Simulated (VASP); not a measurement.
Write the native input for VASP 6.6.1 that does the following.

```yaml
Task: single point
Functional: PBE
Potentials_or_basis: VASP PAW PBE potentials, release 64 (Si, O, Ge_d)
Cutoff: 520 eV
k_mesh: 1 × 1 × 1, shifted
Occupations: fermi-dirac, width 0.01 eV
Spin: no spin polarisation
Dipole_correction: no
Further_INCAR_settings: LREAL = Auto; ALGO = Normal; EDIFF = 1e-06; NBANDS = 125
```

The structure of Si11GeO24 (a cell with a defect) lies in POSCAR:

```
Si11GeO24
1.0
   -2.5104095100      4.3481568300      5.5092742100
    5.0208190300      0.0000000000      5.5092742100
    5.0208190300      8.6963136500      0.0000000000
Si O Ge
11 24 1
Direct
    0.4058003094      0.9232380296      0.0378372926
    0.9078990467      0.4298906082      0.2793515319
    0.0009541177     -0.0014093018      0.2626195073
    0.5023052324      0.4977308902      0.0114655129
    0.0911096991      0.5696273508      0.4523307392
    0.5971347761      0.0680418127      0.2023746774
    0.4025684796      0.9399945123      0.5364174547
    0.9050737504      0.4293880114      0.7840966586
    0.0024861733      0.0009391596      0.7625609524
    0.1032552198      0.5702291571      0.9456819449
    0.6014521150      0.0679994013      0.7060208382
    0.0622833788      0.4790399074      0.3366086642
    0.5642603770      0.9703260365      0.0925954145
    0.0661793979      0.8064238479      0.3897645752
    0.5667751923      0.3041883516      0.1369655318
    0.1837319034      0.0219816712      0.1174044028
    0.6853169948      0.5380866356      0.3514381955
    0.3104657281      0.4604886073      0.4736059603
    0.8195425212      0.9732582626      0.2200897946
    0.4318432640      0.6871537716      0.0783209608
    0.9342593839      0.1929061505      0.3237429761
    0.4382821256      0.0224272401      0.3600963454
    0.9462132314      0.5179819949      0.1031465943
    0.0689998773      0.4792416146      0.8320089401
    0.5628053075      0.9919868303      0.5863995389
    0.0749132658      0.8074079312      0.8855904132
    0.5826893885      0.3040920595      0.6518897341
    0.1799889009      0.0385781736      0.6151280624
    0.6862179715      0.5277284750      0.8683198301
    0.3251903726      0.4724584669      0.9637729746
    0.8236749748      0.9652731989      0.7228270211
    0.4257302789      0.7035118647      0.5882708814
    0.9314877077      0.1924209871      0.8274787447
    0.4415569774      0.0149422276      0.8618477689
    0.9297227782      0.5228138964      0.6087636952
    0.5015237165      0.5017263768      0.5150209551
```

One way to write it, as run:

INCAR

```
ALGO = Normal ; EDIFF = 1E-6
ENCUT = 520 ; GGA = PE
GGA_COMPAT = False ; ISIF = 2
ISMEAR = -1 ; LASPH = True
LCHARG = False ; LREAL = Auto
LWAVE = False ; NBANDS = 125
NELM = 120 ; PREC = Accurate
SIGMA = 0.01
```

KPOINTS

```
Automatic mesh
0
Gamma
  1 1 1
  0.25 0.25 0.25
```

Potentials or basis: VASP PAW PBE potentials, release 64 (Si, O, Ge_d).

Command:

```console
$ cat potpaw_PBE.64/Si/POTCAR potpaw_PBE.64/O/POTCAR potpaw_PBE.64/Ge_d/POTCAR > POTCAR
$ mpirun -np 1 vasp_std > vasp.out
```

Results of the run:

| Quantity | Value |
| --- | --- |
| Pressure | 0.2 GPa |
| Largest force | 0.095 eV/Å |
| Band gap on the k mesh | 5.57 eV |

Caveat: the k points lie up to 0.92 Å⁻¹ apart.

It took 3.1 min on 1 thread of Intel Xeon 8259CL, on a shared host, peak memory 0.53 GiB.
